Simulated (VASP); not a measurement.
A run of VASP 6.6.1 is set up as follows.

Contents of INCAR:

```
PREC = Accurate
ENCUT = 500
EDIFF = 1E-6
ISMEAR = 0
SIGMA = 0.1
LREAL = False
LASPH = True
NELM = 200
ALGO = Normal
ISIF = 2
LWAVE = False
LCHARG = False
GGA = PE
NBANDS = 38
GGA_COMPAT = False
LMAXMIX = 6
```

Contents of KPOINTS:

```
regular mesh
0
Gamma
  6 6 2
```

File POSCAR:

```
NdBi2S3
1.0
    3.6335081695      0.0000000000      0.0000000000
    0.0000000000      3.6335081695      0.0000000000
    0.0000000000      0.0000000000     10.7580360907
Nd Bi S
1 2 3
Direct
    0.0000000000      0.0000000000      0.0000000000
    0.0000000000      0.0000000000      0.3495370464
    0.0000000000      0.0000000000      0.6504629536
    0.5000000000      0.5000000000      0.1437660435
    0.5000000000      0.5000000000      0.5000000000
    0.5000000000      0.5000000000      0.8562339565
```

Potentials or basis: VASP PAW PBE potentials, release 64 (Nd_3, Bi_d, S), 4f in core.

Run with:

```sh
$ cat potpaw_PBE.64/Nd_3/POTCAR potpaw_PBE.64/Bi_d/POTCAR potpaw_PBE.64/S/POTCAR > POTCAR
$ mpirun -np 1 vasp_std > vasp.out
```

Estimate the band gap on the k mesh.

zero (an odd number of electrons rules out a gap without spin polarisation).

Predict the largest force.

0.144 eV/Å.

Predict the pressure.

0.1 GPa.

Forces in eV/Å, atoms in the order of the input:
```
Nd   0.000  0.000  0.000
Bi   0.000  0.000  0.144
Bi   0.000  0.000 -0.144
S    0.000  0.000 -0.031
S    0.000  0.000  0.000
S    0.000  0.000  0.031
```

Caveat: spin-orbit coupling is left out, which moves the levels of the heavy elements; the 4f electrons are frozen in the core, so they carry no moment and show no levels; the run has no spin polarisation. With open d or f shells a metallic result of PBE can be an artefact of self-interaction; +U or a hybrid may open a gap.

Cost: the PBE single point behind this (6 atoms in its input) took 74 s of wall time on one MPI rank of Intel Xeon Platinum 8488C (Sapphire Rapids). The host was shared with other jobs, which can slow a run.
